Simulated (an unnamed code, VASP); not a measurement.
**NiSO in VASP and in the unnamed code**

The input POSCAR:

```
NiSO
1.0
    3.4144091255      0.0000000000      0.0000000000
   -1.7072045627      2.9569650416      0.0000000000
    0.0000000000      0.0000000000     29.0965856008
Ni O S
1 1 1
Direct
    0.3333333333      0.6666666667      0.3093960153
    0.6666666667      0.3333333333      0.3383774524
    0.6666666667      0.3333333333      0.2801704626
```

The input INCAR.step1:

```
SYSTEM = NiSO
ALGO = Normal
DIPOL = 0.5 0.5 0.309
EDIFF = 1E-5
ENCUT = 520
GGA = PE
IDIPOL = 3
ISIF = 2
ISMEAR = 0
LASPH = .True.
LCHARG = .False.
LDIPOL = .True.
LREAL = .False.
LWAVE = .True.
NBANDS = 18
NELM = 60
PREC = Accurate
SIGMA = 0.01
```

The input INCAR.step2:

```
SYSTEM = NiSO
AEXX = 0.25
ALGO = Normal
DIPOL = 0.5 0.5 0.309
EDIFF = 1E-7
ENCUT = 520
GGA = PE
IDIPOL = 3
ISIF = 2
ISMEAR = 0
ISTART = 1
LASPH = .True.
LCHARG = .False.
LDIPOL = .True.
LHFCALC = .True.
LREAL = .False.
LWAVE = .False.
NBANDS = 18
NELM = 60
PREC = Accurate
PRECFOCK = Normal
SIGMA = 0.01
```

Contents of KPOINTS:

```
k-points
0
Gamma
  6 6 1
  0 0 0
```

Input for the unnamed code:

```yaml
crystal:
  lattice:
    - [3.4144091255, 0.0, 0.0]
    - [-1.7072045627, 2.9569650416, 0.0]
    - [0.0, 0.0, 29.0965856008]
  atoms:
    - { symbol: Ni, position: [0.3333333333, 0.6666666667, 0.3093960153] }
    - { symbol: O, position: [0.6666666667, 0.3333333333, 0.3383774524] }
    - { symbol: S, position: [0.6666666667, 0.3333333333, 0.2801704626] }
  periodic: [true, true, false]
kpoints:
  mp_grid: { grid: [6, 6, 1] }
  band_path:
    path:
      - [0.0, 0.0, 0.0]
      - [0.5, 0.0, 0.0]
      - [0.3333333333, 0.3333333333, 0.0]
      - [-0.067708, 0.026042, 0.0]
      - [0.1, 0.0, 0.0]
    npoints: 1
hamiltonian:
  xc: pbe0
scf:
  occupations: { method: fixed }
  n_extra_bands: 4
output:
  forces: true
  stress: true
  eigenvalues: true
```

Alike in both runs: task single point; functional PBE0; k mesh 6 × 6 × 1; no spin polarisation.

|  | VASP | unnamed code |
| --- | --- | --- |
| version | VASP 6.6.1 | unnamed code |
| potentials or method | VASP PAW PBE potentials, release 64 (Ni, O, S) | plane waves, PAW |
| plane-wave cutoff (eV) | 520 | 420 |
| occupations | gaussian, width 0.01 eV | fixed |
| valence electrons in the cell | 22 | 30 |

VASP gave:

| Quantity | Value |
| --- | --- |
| gap on the k mesh at the Fermi level (eV) | 0.88 |
| rms of the force components (eV/Å) | 0.386 |

Estimate the unnamed code's values.

gap on the k mesh at the Fermi level (eV): 0.83; rms of the force components (eV/Å): 0.353.

Atom by atom the forces differ by 0.041 eV/Å (rms over components). VASP's potentials hold 22 valence electrons a cell and the unnamed code's 30, so a difference there can come from the potentials and not from the codes. The unnamed code's warnings: stress exchange threshold loose, stress scf threshold loose.

Run times:

- unnamed code: 84 s of wall time on 4 threads of an Intel Xeon Platinum 8488C (Sapphire Rapids), started by `dft run input.yaml --threads 4 --pin off --max-ram 5529MiB --backend cpu --events-out ev --progress --plain --runs-dir out`.

Each time is that of a single run on a host shared with other jobs, which can slow it. A run may also have computed things that aren't shown. The unnamed code was a development build. These times show the scale of the cost.
